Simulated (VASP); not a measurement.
Here is a VASP 6.6.1 calculation.

The input INCAR:

```
SYSTEM = WSe2
ALGO = Normal
EDIFF = 1E-6
ENCUT = 520
GGA = PE
ISIF = 2
ISMEAR = 0
LASPH = .True.
LCHARG = .False.
LREAL = .False.
LWAVE = .False.
NBANDS = 35
NELM = 100
PREC = Accurate
SIGMA = 0.02
```

KPOINTS

```
k-points
0
Gamma
  12 12 2
  0 0 0
```

File POSCAR:

```
WSe2
1.0
    3.2545669457      0.0000000000      0.0000000000
   -1.6272834729      2.8185376533      0.0000000000
    0.0000000000      0.0000000000     15.4765381010
W Se
2 4
Direct
    0.6666666667      0.3333333333      0.7500000000
    0.3333333333      0.6666666667      0.2500000000
    0.3333333333      0.6666666667      0.8600514752
    0.6666666667      0.3333333333      0.3600514752
    0.3333333333      0.6666666667      0.6399485248
    0.6666666667      0.3333333333      0.1399485248
```

Potentials or basis: VASP PAW PBE potentials, release 64 (W_sv, Se).

Launch:

```console
$ cat potpaw_PBE.64/W_sv/POTCAR potpaw_PBE.64/Se/POTCAR > POTCAR
$ mpirun -np 1 vasp_std > vasp.out
```

Task: What does it give for the band gap on the k mesh?

Result: 1.37 eV (least direct gap 1.79 eV).

Task: What does it give for the pressure?

Result: 2.9 GPa.

Task: Predict the largest force.

Result: 0.047 eV/Å.

Forces in eV/Å, atoms in the order of the input:
```
W    0.000  0.000  0.000
W    0.000  0.000  0.000
Se   0.000  0.000  0.047
Se   0.000  0.000  0.047
Se   0.000  0.000 -0.047
Se   0.000  0.000 -0.047
```

Caveat: the cell differs from its parent crystal (biaxial strain in the a-b plane: -2.0 %, then relaxed in part); spin-orbit coupling is left out, which moves the levels of the heavy elements; this functional lacks dispersion, which binds layers or chains, so the pressure and a relaxed spacing across them are unreliable. A k mesh can miss the band edges.

The PBE single point behind this (6 atoms in its input) took 3.9 min of wall time on one MPI rank of virtual AMD Turin. The host was shared, so the time is rough.
